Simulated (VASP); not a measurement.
Input of a VASP 6.6.1 run:

Contents of INCAR:

```
ALGO = Normal ; DIPOL = 0.5 0.5 0.380
EDIFF = 1E-6 ; ENCUT = 400
GGA = PE ; GGA_COMPAT = F
IDIPOL = 3 ; ISIF = 2
ISMEAR = 0 ; IVDW = 12
LASPH = T ; LCHARG = F
LDIPOL = T ; LREAL = F
LWAVE = F ; NBANDS = 16
NELM = 120 ; NELMDL = -8
PREC = Accurate ; SIGMA = 0.05
```

The input KPOINTS:

```
k-points
0
Gamma
  9 9 1
```

File POSCAR:

```
AlAs
1.0
    4.0381638309      0.0000000000      0.0000000000
   -2.0190819154      3.4971524622      0.0000000000
    0.0000000000      0.0000000000     18.4172773539
Al As
2 2
Direct
    0.3333333333      0.6666666667      0.2692384212
    0.3333333333      0.6666666667      0.5151292002
    0.6666666667      0.3333333333      0.2443357894
    0.6666666667      0.3333333333      0.4902265684
```

Potentials or basis: VASP PAW PBE potentials, release 64 (Al, As).

Run with:

```console
$ cat potpaw_PBE.64/Al/POTCAR potpaw_PBE.64/As/POTCAR > POTCAR
$ mpirun -np 1 vasp_std > vasp.out
```

Estimate the band gap on the k mesh.

0.88 eV (least direct gap 1.07 eV).

Estimate the dispersion energy per atom.

-0.169 eV.

Predict the largest force.

0.054 eV/Å.

Forces on the atoms (eV/Å):
```
Al   0.000  0.000  0.033
Al   0.000  0.000  0.030
As   0.000  0.000 -0.010
As   0.000  0.000 -0.054
```

Caveat: the cell differs from its parent crystal (layers slid over each other).

Cost: the PBE+D3(BJ) single point behind this (4 atoms in its input) needed 62 s of wall time on one MPI rank of Intel Xeon 8481C. The host was shared, so the time is rough.
